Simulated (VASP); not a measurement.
# GaCo3N (P1) in VASP: single point with PBE

Aim: the single point of GaCo3N with PBE.

Everything below comes from runs of VASP 6.6.1. Logs are shortened: lines on timing, memory, paths and dates and some standing lists are left out, and cuts for length are marked.

## 1. The cell of the first run

The typed cell holds 5 atoms: a = 3.719 Å, b = 3.709 Å, c = 3.727 Å, α = 90.06°, β = 89.47°, γ = 89.79°.

## 2. Single point, PBE

The input, POSCAR:

```
GaCo3N
1.0
    3.7192670000      0.0066860000      0.0172280000
    0.0066860000      3.7094810000     -0.0018780000
    0.0172280000     -0.0018780000      3.7269410000
Ga Co N
1 3 1
Direct
    0.0442720000      0.9996310000      0.9947160000
    0.9817100000      0.5382140000      0.5218020000
    0.5064820000      0.0069210000      0.5436760000
    0.4907790000      0.4874870000      0.9375420000
    0.4806250000      0.5049420000      0.4751460000
```

The input, INCAR.step1:

```
SYSTEM = GaCo3N
ALGO = Fast
EDIFF = 1E-6
ENCUT = 520
GGA = PE
ISIF = 2
ISMEAR = -1
LASPH = .True.
LCHARG = .True.
LMAXMIX = 4
LREAL = .False.
LWAVE = .False.
NBANDS = 30
NELM = 100
PREC = Accurate
SIGMA = 0.1
```

The input, KPOINTS.step1:

```
k-points
0
Gamma
  5 5 5
  0 0 0
```

The input, INCAR.step2:

```
SYSTEM = GaCo3N
ALGO = Fast
EDIFF = 1E-6
ENCUT = 520
GGA = PE
ICHARG = 11
ISIF = 2
ISMEAR = -5
LASPH = .True.
LCHARG = .False.
LMAXMIX = 4
LORBIT = 10
LREAL = .False.
LWAVE = .False.
NBANDS = 30
NEDOS = 2001
NELM = 100
PREC = Accurate
SIGMA = 0.1
```

The input, KPOINTS.step2:

```
k-points
0
Gamma
  8 8 8
  0 0 0
```

Potentials or basis: VASP PAW PBE potentials, release 64 (Ga_d, Co, N).

On the command line:

```sh
cat potpaw_PBE.64/Ga_d/POTCAR potpaw_PBE.64/Co/POTCAR potpaw_PBE.64/N/POTCAR > POTCAR
cp INCAR.step1 INCAR
cp KPOINTS.step1 KPOINTS
mpirun -np 1 vasp_std > vasp.out
cp INCAR.step2 INCAR
cp KPOINTS.step2 KPOINTS
mpirun -np 1 vasp_std > vasp.out
```

OUTCAR:

```text
SYSTEM = GaCo3N
   EDIFF = 1E-6
   ENCUT = 520
   GGA = PE
   ICHARG = 11
   ISIF = 2
   ISMEAR = -5
   LASPH = .True.
   LORBIT = 10
   LREAL = .False.
   NELM = 100
   PREC = Accurate

 ion  position               nearest neighbor table
   1  0.044  1.000  0.995-   3 2.39   4 2.47   2 2.47   4 2.53   2 2.62   3 2.62   2 2.68   3 2.68
                             4 2.75   2 2.81   4 2.82   3 2.85
   2  0.982  0.538  0.522-   5 1.87   5 1.88   4 2.39   4 2.46   1 2.47   3 2.48   1 2.62   3 2.62
                             3 2.65   1 2.68   3 2.77   1 2.81   4 2.86   4 2.88
   3  0.506  0.007  0.544-   5 1.87   5 1.88   4 2.31   1 2.39   4 2.42   2 2.48   2 2.62   1 2.62
                             2 2.65   1 2.68   2 2.77   1 2.85   4 2.88   4 2.97
   4  0.491  0.487  0.938-   5 1.73   5 2.00   3 2.31   2 2.39   3 2.42   2 2.46   1 2.47   1 2.53
                             1 2.75   1 2.82   2 2.86   2 2.88   3 2.88   3 2.97
   5  0.481  0.505  0.475-   4 1.73   2 1.87   3 1.87   2 1.88   3 1.88   4 2.00

  LATTYP: Found a triclinic cell.
 ALAT       =     5.2409099059
 B/A-ratio  =     0.7111324863
 C/A-ratio  =     0.7077945562
 COS(alpha) =     0.0010018245
 COS(beta)  =     0.0032655921
 COS(gamma) =     0.7045655378

  Lattice vectors:

 A1 = (   3.7020390000,   0.0085640000,  -3.7097130000)
 A2 = (  -0.0172280000,   0.0018780000,  -3.7269410000)
 A3 = (   0.0066860000,   3.7094810000,  -0.0018780000)

Analysis of symmetry for initial positions (statically):
=====================================================================
 Subroutine PRICEL returns:
 Original cell was already a primitive cell.

 Routine SETGRP: Setting up the symmetry group for a
 triclinic supercell.

 Subroutine GETGRP returns: Found  1 space group operations
 (whereof  1 operations were pure point group operations)
 out of a pool of  2 trial point group operations.

The static configuration has the point symmetry C_1 .

Analysis of symmetry for dynamics (positions and initial velocities):
=====================================================================
 Subroutine PRICEL returns:
 Original cell was already a primitive cell.

 Routine SETGRP: Setting up the symmetry group for a
 triclinic supercell.

 Subroutine GETGRP returns: Found  1 space group operations
 (whereof  1 operations were pure point group operations)
 out of a pool of  2 trial point group operations.
[... 117 lines left out ...]
   POTIM  = 0.5000    time-step for ionic-motion
   TEBEG  =    0.0;   TEEND  =   0.0 temperature during run
   PSTRESS=    0.0 pullay stress
   NELECT =      45.0000    total number of electrons
   NUPDOWN=      -1.0000    fix difference up-down
   EMIN   =  10.00;   EMAX   =-10.00  energy-range for DOS
   EFERMI =   0.00;   METHOD = LEGACY
   ISMEAR =    -5;   SIGMA  =   0.10  broadening in eV -4-tet -1-fermi 0-gaus
   EFERMI_NEDOS =   21; number of points for ismear=-14 and -15
   IALGO  =     68    algorithm
   IMIX   =      4    mixing-type and parameters
     AMIX     =   0.40;   BMIX     =  1.00
     AMIX_MAG =   1.60;   BMIX_MAG =  1.00
  volume/ion in A,a.u.               =      10.28        69.40
  Fermi-wavevector in a.u.,A,eV,Ry     =   1.565939  2.959196 33.363744  2.452166
  Thomas-Fermi vector in A             =   2.668341
   LORBIT       =     10    0 simple, 1 ext, 2 COOP (PROOUT), +10 PAW based schemes
   GGA     = PE    functional components
   LHFCALC =     F    Hartree Fock is set to
   AEXX    =    0.0000 exact exchange contribution
   IVDW    =     0    specifies the selected vdW correction
   LEPSILON=     F    determine dielectric tensor
   LRPA    =     F    only Hartree local field effects (RPA)
 non-spin polarized calculation
 RMM-DIIS sequential band-by-band and
 Fermi weights with tetrahedron method with Bloechl corrections
  energy-cutoff  :      520.00
  volume of cell :       51.42
 maximum number of plane-waves:      1408

 number of electron      45.0000016 magnetization

 Free energy of the ion-electron system (eV)
  ---------------------------------------------------
  ext. energy  EPLUGINS =         0.00000000
  ---------------------------------------------------
  free energy    TOTEN  =       -32.15411963 eV

  energy without entropy =      -32.15411963  energy(sigma->0) =      -32.15411963

 E-fermi :  10.2016     XC(G=0): -13.2128

 val. band max:       10.2075277599   @ k =   0.0000   0.5000   0.0000
 cond. band min:      10.1454308980   @ k =   0.5000   0.5000   0.3750
 fundamental gap:     -0.0620968619
 Fermi energy:        10.2015642718

 k-point     1 :       0.0000    0.0000    0.0000
  band No.  band energies     occupation
      1      -7.9348      2.00000
      2      -4.8556      2.00000
      3      -4.8519      2.00000
      4      -4.8221      2.00000
      5      -4.8207      2.00000
      6      -4.8142      2.00000
[... 781 lines left out ...]
     29      16.2841      0.00000
     30      17.8059      0.00000

 [... further k-points ...]

------------------------ aborting loop because EDIFF is reached ----------------------------------------

  FORCE on cell =-STRESS in cart. coord.  units (eV):
  Direction    XX          YY          ZZ          XY          YZ          ZX
  --------------------------------------------------------------------------------------
  -------------------------------------------------------------------------------------
  Total        2.9234791      3.8165100      5.2046263     -0.3266601      0.8845630     -1.0208829
  in kB       91.0958037    118.9227053    162.1765032    -10.1787514     27.5630415    -31.8107787
  external PRESSURE =     124.0650041 kB  Pullay stress =       0.0000000 kB

 VOLUME and BASIS-vectors are now :
 -----------------------------------------------------------------------------
  energy-cutoff  :      520.00
  volume of cell :       51.42
      direct lattice vectors                 reciprocal lattice vectors
     3.719267000  0.006686000  0.017228000     0.268876814 -0.000485255 -0.001243143
     0.006686000  3.709481000 -0.001878000    -0.000485255  0.269580436  0.000138084
     0.017228000 -0.001878000  3.726941000    -0.001243143  0.000138084  0.268322379

 POSITION                                       TOTAL-FORCE (eV/Angst)
 -----------------------------------------------------------------------------------
      0.18848      3.70654      3.70613        -1.165117      0.166418      0.563805
      3.66383      2.00208      1.96063         0.481378     -0.560945     -1.248248
      1.89315      0.02804      2.03496         0.154059     -0.208335     -1.973665
      1.84475      1.80984      3.50170         0.131842      0.490192      4.669886
      1.79913      1.87539      1.77817         0.397837      0.112670     -2.011778
 -----------------------------------------------------------------------------------
    total drift:                                0.008316      0.009087      0.057811

  FREE ENERGIE OF THE ION-ELECTRON SYSTEM (eV)
  ---------------------------------------------------
  free  energy   TOTEN  =       -32.1541196251 eV

  energy  without entropy=      -32.1541196251  energy(sigma->0) =      -32.15411963

 total charge

# of ion       s       p       d       tot
------------------------------------------
    1        0.864   0.804  10.024  11.692
    2        0.413   0.576   7.510   8.499
    3        0.427   0.588   7.536   8.551
    4        0.449   0.626   7.615   8.690
    5        1.245   2.522   0.000   3.767
--------------------------------------------------
tot          3.399   5.117  32.685  41.201
```

It took 6.2 min on 1 thread of Intel Xeon Platinum 8488C (Sapphire Rapids), shared host; peak memory 0.44 GiB.

Results:

```
Valence electrons inside the program's atomic spheres : Ga 11.69; Co 8.50, 8.55, 8.69; N 3.77
```

Levels at points of the mesh, in eV from the Fermi level:
```tsv
k point	band 18	band 19	band 20	band 21	band 22	band 23	band 24	band 25	band 26	band 27
(0.00, 0.00, 0.00)	-1.22	-1.15	-1.04	-0.41	-0.34	-0.24	0.07	1.31	2.59	2.69
(0.50, 0.00, 0.00)	-1.42	-1.30	-0.96	-0.83	-0.63	0.04	0.22	1.64	2.17	4.14
(0.00, 0.50, 0.00)	-1.44	-1.24	-1.06	-0.87	-0.46	0.01	0.19	1.58	2.07	4.05
(0.50, 0.50, 0.00)	-1.87	-1.72	-0.68	-0.53	-0.36	0.16	0.24	0.28	3.33	3.44
(0.00, 0.00, 0.50)	-1.39	-1.32	-1.13	-0.47	-0.29	0.02	0.12	0.95	2.88	4.31
(0.50, 0.00, 0.50)	-1.38	-1.19	-1.01	-0.75	-0.44	0.17	0.29	0.80	3.10	3.82
(0.00, 0.50, 0.50)	-1.37	-1.15	-1.01	-0.59	-0.52	0.09	0.33	0.62	3.35	3.67
(0.50, 0.50, 0.50)	-1.84	-1.80	-0.71	-0.56	-0.33	-0.22	-0.08	1.15	1.21	1.44
```

Caveat: the run has no spin polarisation; tetrahedron occupations give inexact forces and stress in metals. Spin polarisation is off, so any magnetic state and its effect on volume and gap are missing.
